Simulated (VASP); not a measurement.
GaN, 2 atoms in the cell. It takes space group F-43m (No. 216, cubic). Conventional cell: a = 4.503 Å, b = 4.503 Å, c = 4.503 Å, α = 90.00°, β = 90.00°, γ = 90.00°. Within 2.6 Å of Ga (site symmetry -43m) lie 4 N at 1.95 Å. Within 2.6 Å of N (site symmetry -43m) lie 4 Ga at 1.95 Å.  This cell differs from its parent crystal: strained cell.

```yaml
Program: VASP 6.6.1
Task: relaxation of the atoms
Functional: PBE
Potentials_or_basis: VASP PAW PBE potentials, release 64 (Ga_d, N)
Cutoff: 520 eV
k_mesh: 10 × 10 × 10
Occupations: gaussian, width 0.02 eV
Spin: no spin polarisation
Dipole_correction: no
Further_INCAR_settings: ALGO = Normal; EDIFF = 1e-07; IBRION = 2; EDIFFG = -0.002; NSW = 60
```

Potentials or basis: VASP PAW PBE potentials, release 64 (Ga_d, N).

Run with:

```bash
$ cat potpaw_PBE.64/Ga_d/POTCAR potpaw_PBE.64/N/POTCAR > POTCAR
$ mpirun -np 1 vasp_std > vasp.out
```

Hardware: 1 thread of Intel Xeon 8481C, on a shared host.

Q: Estimate the wall time of this run.

A: Wall time 13 s on 1 thread of Intel Xeon 8481C (shared host), peak memory 0.14 GiB. Counts: scf iterations 14, k points 47, ion steps 1.
